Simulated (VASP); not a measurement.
# Be2Ge (Fm-3m) in VASP: single point with PBEsol

Aim: the single point of Be2Ge with PBEsol.

All numbers are computed with VASP 6.6.1; they aren't measurements. Logs are shortened: lines on timing, memory, paths and dates and some standing lists are left out, and cuts for length are marked.

### 1 The cell of the first run

Symmetry: Fm-3m, No. 225, cubic system. Conventional cell: a = 5.357 Å, b = 5.357 Å, c = 5.357 Å, α = 90.00°, β = 90.00°, γ = 90.00°. Ge (site symmetry m-3m) has 8 Be at 2.32 Å within 3.1 Å. Within 3.1 Å of Be (site symmetry -43m) lie 4 Ge at 2.32 Å and 6 Be at 2.68 Å.

### 2 Single point, PBEsol

The input, INCAR:

```
PREC     = Accurate       # precision mode
ENCUT    = 600            # plane-wave cutoff, eV
EDIFF    = 1E-6           # SCF threshold, eV
ISMEAR   = -1             # smearing method
SIGMA    = 0.05           # smearing width, eV
LREAL    = False          # projectors in reciprocal space
LASPH    = True           # aspherical terms in the spheres
NELM     = 120            # most SCF steps
ALGO     = Normal         # electronic algorithm
ISIF     = 2              # what is computed and relaxed
LWAVE    = False          # write WAVECAR
LCHARG   = True           # write CHGCAR
GGA      = PS             # functional
LELF     = True           # ELF
LVHAR    = True         
NBANDS   = 16             # bands
GGA_COMPAT= False
```

The input, KPOINTS:

```
regular mesh
0
Gamma
  6 6 6
```

The input, POSCAR:

```
Be2Ge
1.0
    0.0000000000      2.6783040144      2.6783040144
    2.6783040144      0.0000000000      2.6783040144
    2.6783040144      2.6783040144      0.0000000000
Ge Be
1 2
Direct
    0.0000000000      0.0000000000      0.0000000000
    0.2500000000      0.2500000000      0.2500000000
    0.7500000000      0.7500000000      0.7500000000
```

Potentials or basis: VASP PAW PBE potentials, release 64 (Ge_d, Be).

Started as:

```
$ cat potpaw_PBE.64/Ge_d/POTCAR potpaw_PBE.64/Be/POTCAR > POTCAR
$ mpirun -np 1 vasp_std > vasp.out
```

OUTCAR:

```text
PREC = Accurate
   ENCUT = 600
   EDIFF = 1E-6
   ISMEAR = -1
   LREAL = False
   LASPH = True
   NELM = 120
   ISIF = 2
   GGA = PS

 ion  position               nearest neighbor table
   1  0.000  0.000  0.000-   3 2.32   3 2.32   3 2.32   2 2.32   3 2.32   2 2.32   2 2.32   2 2.32

   2  0.250  0.250  0.250-   1 2.32   1 2.32   1 2.32   1 2.32
   3  0.750  0.750  0.750-   1 2.32   1 2.32   1 2.32   1 2.32

  LATTYP: Found a face centered cubic cell.
 ALAT       =     5.3566080288

  Lattice vectors:

 A1 = (   0.0000000000,   2.6783040144,   2.6783040144)
 A2 = (   2.6783040144,   0.0000000000,   2.6783040144)
 A3 = (   2.6783040144,   2.6783040144,   0.0000000000)

Analysis of symmetry for initial positions (statically):
=====================================================================
 Subroutine PRICEL returns:
 Original cell was already a primitive cell.

 Routine SETGRP: Setting up the symmetry group for a
 face centered cubic supercell.

 Subroutine GETGRP returns: Found 48 space group operations
 (whereof 48 operations were pure point group operations)
 out of a pool of 48 trial point group operations.

The static configuration has the point symmetry O_h .

Analysis of symmetry for dynamics (positions and initial velocities):
=====================================================================
 Subroutine PRICEL returns:
 Original cell was already a primitive cell.

 Routine SETGRP: Setting up the symmetry group for a
 face centered cubic supercell.

 Subroutine GETGRP returns: Found 48 space group operations
 (whereof 48 operations were pure point group operations)
 out of a pool of 48 trial point group operations.

The dynamic configuration has the point symmetry O_h .

 Subroutine INISYM returns: Found 48 space group operations
 (whereof 48 operations are pure point group operations),
 and found     1 'primitive' translations

----------------------------------------------------------------------------------------

                                     Primitive cell

  volume of cell :      38.4246

  direct lattice vectors                    reciprocal lattice vectors
     0.000000000  2.678304014  2.678304014    -0.186685304  0.186685304  0.186685304
     2.678304014  0.000000000  2.678304014     0.186685304 -0.186685304  0.186685304
     2.678304014  2.678304014  0.000000000     0.186685304  0.186685304 -0.186685304

  length of vectors
     3.787693861  3.787693861  3.787693861     0.323348432  0.323348432  0.323348432

  position of ions in fractional coordinates (direct lattice)
     0.000000000  0.000000000  0.000000000
     0.250000000  0.250000000  0.250000000
     0.750000000  0.750000000  0.750000000

  ion indices of the primitive-cell ions
   primitive index   ion index
                 1           1
                 2           2
                 3           3

----------------------------------------------------------------------------------------

 KPOINTS: regular mesh

Automatic generation of k-mesh.
 Grid dimensions read from file:
 generate k-points for:    6    6    6

 Generating k-lattice:

  Cartesian coordinates                     Fractional coordinates (reciprocal lattice)
    -0.031114217  0.031114217  0.031114217     0.166666667  0.000000000  0.000000000
     0.031114217 -0.031114217  0.031114217     0.000000000  0.166666667  0.000000000
     0.031114217  0.031114217 -0.031114217     0.000000000  0.000000000  0.166666667

  Length of vectors
     0.053891405  0.053891405  0.053891405

  Shift w.r.t. Gamma in fractional coordinates (k-lattice)
     0.000000000  0.000000000  0.000000000

 Subroutine IBZKPT returns following result:
 ===========================================

 Found     16 irreducible k-points:

 Following reciprocal coordinates:
            Coordinates               Weight
  0.000000  0.000000  0.000000      1.000000
  0.166667  0.000000  0.000000      8.000000
  0.333333  0.000000  0.000000      8.000000
  0.500000  0.000000  0.000000      4.000000
  0.166667  0.166667  0.000000      6.000000
  0.333333  0.166667  0.000000     24.000000
[... 8 lines left out ...]
 -0.333333  0.333333  0.166667     24.000000
 -0.333333  0.500000  0.166667     12.000000
   k-points           NKPTS =     16   k-points in BZ     NKDIM =     16   number of bands    NBANDS=     16
   number of dos      NEDOS =    301   number of ions     NIONS =      3
   total plane-waves  NPLWV =  27000
   dimension x,y,z NGX =    30 NGY =   30 NGZ =   30
   dimension x,y,z NGXF=    60 NGYF=   60 NGZF=   60
   ions per type =               1   2
   NGX,Y,Z   is equivalent  to a cutoff of  13.17, 13.17, 13.17 a.u.
   NGXF,Y,Z  is equivalent  to a cutoff of  26.33, 26.33, 26.33 a.u.
 SYSTEM =  unknown system
   PREC   = accura    normal or accurate (medium, high low for compatibility)
   ISTART =      0    job   : 0-new  1-cont  2-samecut
   ICHARG =      2    charge: 1-file 2-atom 10-const
   ISPIN  =      1    spin polarized calculation?
   LNONCOLLINEAR =      F non collinear calculations
   LSORBIT =      F    spin-orbit coupling
   LASPH  =      T    aspherical Exc in radial PAW
   ENCUT  =  600.0 eV  44.10 Ry    6.64 a.u.   7.56  7.56  7.56*2*pi/ulx,y,z
   NELM   =    120;   NELMIN=  2; NELMDL= -5     # of ELM steps
   EDIFF  = 0.1E-05   stopping-criterion for ELM
   LREAL  =      F    real-space projection
   EDIFFG = 0.1E-04   stopping-criterion for IOM
   NSW    =      0    number of steps for IOM
   IBRION =     -1    ionic relax: 0-MD 1-quasi-New 2-CG
   NFREE  =      0    steps in history (QN), initial steepest desc. (CG)
   ISIF   =      2    stress and relaxation
   ISYM   =      2    0-nonsym 1-usesym 2-fastsym
   POTIM  = 0.5000    time-step for ionic-motion
   TEBEG  =    0.0;   TEEND  =   0.0 temperature during run
   PSTRESS=    0.0 pullay stress
   NELECT =      18.0000    total number of electrons
   NUPDOWN=      -1.0000    fix difference up-down
   EMIN   =  10.00;   EMAX   =-10.00  energy-range for DOS
   EFERMI =   0.00;   METHOD = LEGACY
   ISMEAR =    -1;   SIGMA  =   0.05  broadening in eV -4-tet -1-fermi 0-gaus
   EFERMI_NEDOS =   21; number of points for ismear=-14 and -15
   IALGO  =     38    algorithm
   IMIX   =      4    mixing-type and parameters
     AMIX     =   0.40;   BMIX     =  1.00
     AMIX_MAG =   1.60;   BMIX_MAG =  1.00
  volume/ion in A,a.u.               =      12.81        86.43
  Fermi-wavevector in a.u.,A,eV,Ry     =   1.271440  2.402673 21.994622  1.616559
  Thomas-Fermi vector in A             =   2.404373
   LORBIT       =      0    0 simple, 1 ext, 2 COOP (PROOUT), +10 PAW based schemes
   GGA     = PS    functional components
   LHFCALC =     F    Hartree Fock is set to
   AEXX    =    0.0000 exact exchange contribution
   IVDW    =     0    specifies the selected vdW correction
   LEPSILON=     F    determine dielectric tensor
   LRPA    =     F    only Hartree local field effects (RPA)
 non-spin polarized calculation
  energy-cutoff  :      600.00
  volume of cell :       38.42
 maximum number of plane-waves:      1303
   NGX = 15   NGY = 15   NGZ = 15

 number of electron      18.0000014 magnetization

 Free energy of the ion-electron system (eV)
  ---------------------------------------------------
  ext. energy  EPLUGINS =         0.00000000
  ---------------------------------------------------
  free energy    TOTEN  =       -12.26072521 eV

  energy without entropy =      -12.25813132  energy(sigma->0) =      -12.25942827

 E-fermi :   6.4730     XC(G=0): -10.4840

 val. band max:        5.8520395767   @ k =  -0.1667   0.1667   0.0000
 cond. band min:       6.4766554160   @ k =   0.5000   0.5000   0.0000
 fundamental gap:      0.6246158393
 Fermi energy:         6.4730171647

 k-point     1 :       0.0000    0.0000    0.0000
  band No.  band energies     occupation
      1     -18.2535      2.00000
      2     -18.2535      2.00000
      3     -18.2535      2.00000
      4     -18.2049      2.00000
      5     -18.2049      2.00000
      6      -6.3093      2.00000
[... 8 lines left out ...]
     15      13.2053      0.00000
     16      13.2053      0.00000

 k-point     2 :       0.1667    0.0000    0.0000
  band No.  band energies     occupation
      1     -18.2519      2.00000
      2     -18.2510      2.00000
      3     -18.2510      2.00000
      4     -18.2049      2.00000
      5     -18.2049      2.00000
      6      -5.9624      2.00000
[... 8 lines left out ...]
     15      12.4505      0.00000
     16      13.1825      0.00000

 k-point     3 :       0.3333    0.0000    0.0000
  band No.  band energies     occupation
      1     -18.2487      2.00000
      2     -18.2464      2.00000
      3     -18.2464      2.00000
      4     -18.2042      2.00000
      5     -18.2042      2.00000
      6      -4.9894      2.00000
[... 8 lines left out ...]
     15      13.8672      0.00000
     16      14.5949      0.00000

 k-point     4 :       0.5000    0.0000    0.0000
  band No.  band energies     occupation
      1     -18.2472      2.00000
      2     -18.2445      2.00000
      3     -18.2445      2.00000
      4     -18.2034      2.00000
      5     -18.2034      2.00000
      6      -4.1022      2.00000
[... 8 lines left out ...]
     15      16.2610      0.00000
     16      16.4933      0.00000
[... 172 lines left out ...]
 k-point    14 :       0.5000    0.3333    0.1667
  band No.  band energies     occupation
      1     -18.2503      2.00000
      2     -18.2422      2.00000
      3     -18.2384      2.00000
      4     -18.2085      2.00000
      5     -18.2014      2.00000
      6      -4.1828      2.00000
[... 8 lines left out ...]
     15      15.2198      0.00000
     16      16.6770      0.00000

 k-point    15 :      -0.3333    0.3333    0.1667
  band No.  band energies     occupation
      1     -18.2454      2.00000
      2     -18.2449      2.00000
      3     -18.2359      2.00000
      4     -18.2079      2.00000
      5     -18.2022      2.00000
      6      -3.4386      2.00000
[... 8 lines left out ...]
     15      14.9993      0.00000
     16      17.9184      0.00000

 k-point    16 :      -0.3333    0.5000    0.1667
  band No.  band energies     occupation
      1     -18.2508      2.00000
      2     -18.2391      2.00000
      3     -18.2332      2.00000
      4     -18.2107      2.00000
      5     -18.2004      2.00000
      6      -3.1535      2.00000
[... 8 lines left out ...]
     15      15.9575      0.00000
     16      18.3192      0.00000

------------------------ aborting loop because EDIFF is reached ----------------------------------------

  FORCE on cell =-STRESS in cart. coord.  units (eV):
  Direction    XX          YY          ZZ          XY          YZ          ZX
  --------------------------------------------------------------------------------------
  -------------------------------------------------------------------------------------
  Total       -0.3298637     -0.3298637     -0.3298637     -0.0000000      0.0000000     -0.0000000
  in kB      -13.7542038    -13.7542038    -13.7542038     -0.0000000      0.0000000     -0.0000000
  external PRESSURE =     -13.7542038 kB  Pullay stress =       0.0000000 kB

 VOLUME and BASIS-vectors are now :
 -----------------------------------------------------------------------------
  energy-cutoff  :      600.00
  volume of cell :       38.42
      direct lattice vectors                 reciprocal lattice vectors
     0.000000000  2.678304014  2.678304014    -0.186685304  0.186685304  0.186685304
     2.678304014  0.000000000  2.678304014     0.186685304 -0.186685304  0.186685304
     2.678304014  2.678304014  0.000000000     0.186685304  0.186685304 -0.186685304

 POSITION                                       TOTAL-FORCE (eV/Angst)
 -----------------------------------------------------------------------------------
      0.00000      0.00000      0.00000        -0.000000     -0.000000     -0.000000
      1.33915      1.33915      1.33915        -0.000000     -0.000000     -0.000000
      4.01746      4.01746      4.01746         0.000000      0.000000      0.000000
 -----------------------------------------------------------------------------------
    total drift:                                0.000000     -0.000000     -0.000000

  FREE ENERGIE OF THE ION-ELECTRON SYSTEM (eV)
  ---------------------------------------------------
  free  energy   TOTEN  =       -12.2607252100 eV

  energy  without entropy=      -12.2581313223  energy(sigma->0) =      -12.25942827
```

It took 12 s on 1 thread of Intel Xeon (Emerald Rapids), shared host; peak memory 0.17 GiB.

What came out:

```yaml
Free_energy: -12.2607 eV
Pressure: -1.4 GPa
Band_gap_on_the_k_mesh: zero (bands 9 and 10 overlap by 0.56 eV)
```

Caveat: the structure was generated, so it needn't be the stable form of Be2Ge; the PAW data sets were made with another functional, which shifts forces and pressure a little.

The gap in the log of VASP goes by the Fermi energy; the results here count the filled bands.